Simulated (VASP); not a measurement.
The system is GaSb.

```
Ga Sb
1.0
     0.00000    3.06000    3.06000
     3.06000    0.00000    3.06000
     3.06000    3.06000    0.00000
Ga Sb
1 1
Direct
  0.00000 0.00000 0.00000
  0.25000 0.25000 0.25000
```

| Property | Result |
| --- | --- |
| Program | VASP 6.6.1 |
| Task | relaxation of cell and atoms |
| Functional | LDA |
| Potentials or basis | VASP PAW LDA potentials, release 64 (Ga_d, Sb) |
| Cutoff | 500 eV |
| k mesh | 12 × 12 × 12 |
| Occupations | gaussian, width 0.1 eV |
| Spin | no spin polarisation |

At the start: pressure -1.6 GPa; volume 28.65 Å³/atom.

Question: How do energy, volume and symmetry change on relaxing?

Answer: Over 3 steps the energy falls by 4.6 meV/atom and the volume is 27.77 Å³/atom (-3.1 %); space group F-43m (No. 216, to 0.1 Å) before and after.

Step by step:
```tsv
step	energy change (eV)	largest force (eV/Å)	pressure (GPa)	volume (Å³)
1	0.0000	0.0000	-1.63	57.31
2	-0.0080	0.0000	0.64	54.92
3	-0.0092	0.0000	0.00	55.54
```

Final structure:
```
CELL_PARAMETERS angstrom
0.00000 3.02827 3.02827
3.02827 0.00000 3.02827
3.02827 3.02827 0.00000
ATOMIC_POSITIONS crystal
Ga 0.00000 0.00000 0.00000
Sb 0.25000 0.25000 0.25000
```

Cost: the LDA cell relaxation behind this (2 atoms in its input) took 51 s of wall time on one MPI rank of Intel Xeon (Emerald Rapids). The command was `mpirun -np 1 vasp_std > vasp.out`. The host was shared, so the time is rough.
